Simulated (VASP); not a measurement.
# CsI (Fm-3m) in VASP: notebook, part 2 of 2

VASP 6.6.1.

## (4) Single point, HSE06 (strain -3.7%)

Contents of POSCAR:

```
CsI
1.0
    0.0000000000      3.7475669693      3.7475669693
    3.7475669693      0.0000000000      3.7475669693
    3.7475669693      3.7475669693      0.0000000000
Cs I
1 1
Direct
    0.0000000000      0.0000000000      0.0000000000
    0.5000000000      0.5000000000      0.5000000000
```

Contents of INCAR.step1:

```
SYSTEM = CsI
ALGO = Normal
EDIFF = 1E-5
ENCUT = 400
GGA = PE
GGA_COMPAT = .FALSE.
ISIF = 2
ISMEAR = 0
LASPH = .TRUE.
LCHARG = .FALSE.
LREAL = .FALSE.
LWAVE = .TRUE.
NBANDS = 15
NELM = 120
PREC = Accurate
SIGMA = 0.01
```

Contents of INCAR.step2:

```
SYSTEM = CsI
ALGO = Normal
EDIFF = 1E-6
ENCUT = 400
GGA = PE
GGA_COMPAT = .FALSE.
HFSCREEN = 0.2079
ISIF = 2
ISMEAR = 0
ISTART = 1
LASPH = .TRUE.
LCHARG = .FALSE.
LHFCALC = .TRUE.
LREAL = .FALSE.
LWAVE = .FALSE.
NBANDS = 15
NELM = 120
PREC = Accurate
PRECFOCK = Normal
SIGMA = 0.01
```

Contents of KPOINTS:

```
k-points
0
G
  4 4 4
  0 0 0
```

Potentials or basis: VASP PAW PBE potentials, release 64 (Cs_sv, I).

On the command line:

```
$ cat potpaw_PBE.64/Cs_sv/POTCAR potpaw_PBE.64/I/POTCAR > POTCAR
$ cp INCAR.step1 INCAR
$ mpirun -np 1 vasp_std > vasp.out
$ cp INCAR.step2 INCAR
$ mpirun -np 1 vasp_std > vasp.out
```

OUTCAR:

```text
SYSTEM = CsI
   EDIFF = 1E-6
   ENCUT = 400
   GGA = PE
   HFSCREEN = 0.2079
   ISIF = 2
   ISMEAR = 0
   ISTART = 1
   LASPH = .TRUE.
   LHFCALC = .TRUE.
   LREAL = .FALSE.
   NELM = 120
   PREC = Accurate
   PRECFOCK = Normal

 ion  position               nearest neighbor table
   1  0.000  0.000  0.000-
   2  0.500  0.500  0.500-

  LATTYP: Found a face centered cubic cell.
 ALAT       =     7.4951339386

  Lattice vectors:

 A1 = (   0.0000000000,   3.7475669693,   3.7475669693)
 A2 = (   3.7475669693,   0.0000000000,   3.7475669693)
 A3 = (   3.7475669693,   3.7475669693,   0.0000000000)

Analysis of symmetry for initial positions (statically):
=====================================================================
 Subroutine PRICEL returns:
 Original cell was already a primitive cell.

 Routine SETGRP: Setting up the symmetry group for a
 face centered cubic supercell.

 Subroutine GETGRP returns: Found 48 space group operations
 (whereof 48 operations were pure point group operations)
 out of a pool of 48 trial point group operations.

The static configuration has the point symmetry O_h .

Analysis of symmetry for dynamics (positions and initial velocities):
=====================================================================
 Subroutine PRICEL returns:
 Original cell was already a primitive cell.

 Routine SETGRP: Setting up the symmetry group for a
 face centered cubic supercell.

 Subroutine GETGRP returns: Found 48 space group operations
 (whereof 48 operations were pure point group operations)
 out of a pool of 48 trial point group operations.

The dynamic configuration has the point symmetry O_h .

 Subroutine INISYM returns: Found 48 space group operations
 (whereof 48 operations are pure point group operations),
 and found     1 'primitive' translations

----------------------------------------------------------------------------------------

                                     Primitive cell

  volume of cell :     105.2636

  direct lattice vectors                    reciprocal lattice vectors
     0.000000000  3.747566969  3.747566969    -0.133419897  0.133419897  0.133419897
     3.747566969  0.000000000  3.747566969     0.133419897 -0.133419897  0.133419897
     3.747566969  3.747566969  0.000000000     0.133419897  0.133419897 -0.133419897

  length of vectors
     5.299860034  5.299860034  5.299860034     0.231090041  0.231090041  0.231090041

  position of ions in fractional coordinates (direct lattice)
     0.000000000  0.000000000  0.000000000
     0.500000000  0.500000000  0.500000000

  ion indices of the primitive-cell ions
   primitive index   ion index
                 1           1
                 2           2

----------------------------------------------------------------------------------------

 KPOINTS: k-points

Automatic generation of k-mesh.
 Grid dimensions read from file:
 generate k-points for:    4    4    4

 Generating k-lattice:
[... 29 lines left out ...]
   total plane-waves  NPLWV =  46656
   dimension x,y,z NGX =    36 NGY =   36 NGZ =   36
   dimension x,y,z NGXF=    72 NGYF=   72 NGZF=   72
   ions per type =               1   1
   NGX,Y,Z   is equivalent  to a cutoff of  11.29, 11.29, 11.29 a.u.
   NGXF,Y,Z  is equivalent  to a cutoff of  22.58, 22.58, 22.58 a.u.
 SYSTEM =  CsI
   PREC   = accura    normal or accurate (medium, high low for compatibility)
   ISTART =      1    job   : 0-new  1-cont  2-samecut
   ICHARG =      0    charge: 1-file 2-atom 10-const
   ISPIN  =      1    spin polarized calculation?
   LNONCOLLINEAR =      F non collinear calculations
   LSORBIT =      F    spin-orbit coupling
   LASPH  =      T    aspherical Exc in radial PAW
   ENCUT  =  400.0 eV  29.40 Ry    5.42 a.u.   8.64  8.64  8.64*2*pi/ulx,y,z
   NELM   =    120;   NELMIN=  2; NELMDL=  0     # of ELM steps
   EDIFF  = 0.1E-05   stopping-criterion for ELM
   LREAL  =      F    real-space projection
   EDIFFG = 0.1E-04   stopping-criterion for IOM
   NSW    =      0    number of steps for IOM
   IBRION =     -1    ionic relax: 0-MD 1-quasi-New 2-CG
   NFREE  =      0    steps in history (QN), initial steepest desc. (CG)
   ISIF   =      2    stress and relaxation
   ISYM   =      3    0-nonsym 1-usesym 2-fastsym
   POTIM  = 0.5000    time-step for ionic-motion
   TEBEG  =    0.0;   TEEND  =   0.0 temperature during run
   PSTRESS=    0.0 pullay stress
   NELECT =      16.0000    total number of electrons
   NUPDOWN=      -1.0000    fix difference up-down
   EMIN   =  10.00;   EMAX   =-10.00  energy-range for DOS
   EFERMI =   0.00;   METHOD = LEGACY
   ISMEAR =     0;   SIGMA  =   0.01  broadening in eV -4-tet -1-fermi 0-gaus
   EFERMI_NEDOS =   21; number of points for ismear=-14 and -15
   IALGO  =     38    algorithm
   IMIX   =      1    mixing-type and parameters
     AMIX     =   0.40;   BMIX     =  1.00
     AMIX_MAG =   1.60;   BMIX_MAG =  1.00
  volume/ion in A,a.u.               =      52.63       355.18
  Fermi-wavevector in a.u.,A,eV,Ry     =   0.873686  1.651027 10.385700  0.763327
  Thomas-Fermi vector in A             =   1.993112
   LORBIT       =      0    0 simple, 1 ext, 2 COOP (PROOUT), +10 PAW based schemes
   GGA     = PE    functional components
   LHFCALC =     T    Hartree Fock is set to
   PRECFOCK=normal    Normal, Fast or Accurate (Low or Medium for compatibility)
   ENCUT4O =  -1.0   cutoff for four orbital integrals eV
   NKREDX  =     1    reduce k-point grid by
   NKREDY  =     1    reduce k-point grid by
   NKREDZ  =     1    reduce k-point grid by
   AEXX    =    0.2500 exact exchange contribution
   HFSCREEN=    0.2079 screening length (either q_TF or 0.3 A-1)
   HFSCREENC=   0.2079 screening length for correlation (either q_TF or 0.3 A-1)
   ENCUTFOCK=  -1.0 apply spherical cutoff to Coloumb kernel
   IVDW    =     0    specifies the selected vdW correction
   LEPSILON=     F    determine dielectric tensor
   LRPA    =     F    only Hartree local field effects (RPA)
 non-spin polarized calculation
 Gauss-broadening in eV      SIGMA  =   0.01
  energy-cutoff  :      400.00
  volume of cell :      105.26
 maximum number of plane-waves:      1924
 NGX is ok and might be reduce to    36
  NGX = 28; NGY = 28; NGZ = 28

 number of electron      16.0000006 magnetization

 Free energy of the ion-electron system (eV)
  ---------------------------------------------------
  ext. energy  EPLUGINS =         0.00000000
  ---------------------------------------------------
  free energy    TOTEN  =        -6.30814804 eV

  energy without entropy =       -6.30814804  energy(sigma->0) =       -6.30814804

 E-fermi :  -0.8161     XC(G=0):  -6.0705

 val. band max:       -0.8949718167   @ k =   0.0000   0.0000   0.0000
 cond. band min:       4.2479639998   @ k =   0.0000   0.0000   0.0000
 fundamental gap:      5.1429358165
 Fermi energy:        -0.8160827305

 k-point     1 :       0.0000    0.0000    0.0000
  band No.  band energies     occupation
      1     -22.0487      2.00000
      2     -12.0690      2.00000
      3      -7.8605      2.00000
      4      -7.8605      2.00000
      5      -7.8605      2.00000
      6      -0.8950      2.00000
      7      -0.8950      2.00000
      8      -0.8950      2.00000
      9       4.2480      0.00000
     10       5.7923      0.00000
     11       5.7923      0.00000
     12       5.7923      0.00000
     13       6.4759      0.00000
     14       6.4759      0.00000
[... 113 lines left out ...]
      2     -12.0638      2.00000
      3      -8.0570      2.00000
      4      -8.0570      2.00000
      5      -7.8100      2.00000
      6      -1.4672      2.00000
      7      -1.1211      2.00000
      8      -1.1211      2.00000
      9       5.8623      0.00000
     10       5.8623      0.00000
     11       7.2587      0.00000
     12       7.4493      0.00000
     13       9.1354      0.00000
     14       9.7350      0.00000
     15       9.7911      0.00000

------------------------ aborting loop because EDIFF is reached ----------------------------------------

  FORCE on cell =-STRESS in cart. coord.  units (eV):
  Direction    XX          YY          ZZ          XY          YZ          ZX
  --------------------------------------------------------------------------------------
  -------------------------------------------------------------------------------------
  Total        0.9912389      0.9912389      0.9912389      0.0000000      0.0000000     -0.0000000
  in kB       15.0872716     15.0872716     15.0872716      0.0000000      0.0000000     -0.0000000
  external PRESSURE =      15.0872716 kB  Pullay stress =       0.0000000 kB

 VOLUME and BASIS-vectors are now :
 -----------------------------------------------------------------------------
  energy-cutoff  :      400.00
  volume of cell :      105.26
      direct lattice vectors                 reciprocal lattice vectors
     0.000000000  3.747566969  3.747566969    -0.133419897  0.133419897  0.133419897
     3.747566969  0.000000000  3.747566969     0.133419897 -0.133419897  0.133419897
     3.747566969  3.747566969  0.000000000     0.133419897  0.133419897 -0.133419897

 POSITION                                       TOTAL-FORCE (eV/Angst)
 -----------------------------------------------------------------------------------
      0.00000      0.00000      0.00000        -0.000000     -0.000000     -0.000000
      3.74757      3.74757      3.74757         0.000000      0.000000      0.000000
 -----------------------------------------------------------------------------------
    total drift:                               -0.000008     -0.000010     -0.000010

  FREE ENERGIE OF THE ION-ELECTRON SYSTEM (eV)
  ---------------------------------------------------
  free  energy   TOTEN  =        -6.3081480369 eV

  energy  without entropy=       -6.3081480369  energy(sigma->0) =       -6.30814804
```

Wall time 11 min (1 thread of Intel Xeon 8259CL, shared host); peak memory 0.32 GiB.

What came out:

| Property | Result |
| --- | --- |
| Free energy | -6.3081 eV |
| Pressure | 1.5 GPa |
| Band gap on the k mesh | 5.14 eV |

Caveat: the cell differs from its parent crystal (strain -3.7%); the PAW data sets were made with another functional, which shifts forces and pressure a little; spin-orbit coupling is left out, which moves the levels of the heavy elements.

## (5) Summary

```tsv
level	k mesh	cutoff (eV)	smearing	grid for exact exchange (PRECFOCK)	share of exact exchange	screening parameter	gap on the mesh (eV)	pressure (GPa)
PBE	6 × 6 × 6	500	fermi-dirac 0.02 eV	-	-	-	4.17	1.7
r2SCAN	6 × 6 × 6	550	gaussian 0.01 eV	-	-	-	4.68	1.5
HSE06	4 × 4 × 4	400	gaussian 0.01 eV	Normal	0.25	0.2079 1/Å	5.14	1.5
```

Alike in all rows: task single point; potentials or basis VASP PAW PBE potentials, release 64 (Cs_sv, I); no spin polarisation; cell as given.

Caveats: spin-orbit coupling is left out, which moves the levels of the heavy elements; the PAW data sets were made with another functional, which shifts forces and pressure a little (at least some runs).

Total energies depend on the potentials used, so only differences within one code and one set of settings carry meaning.
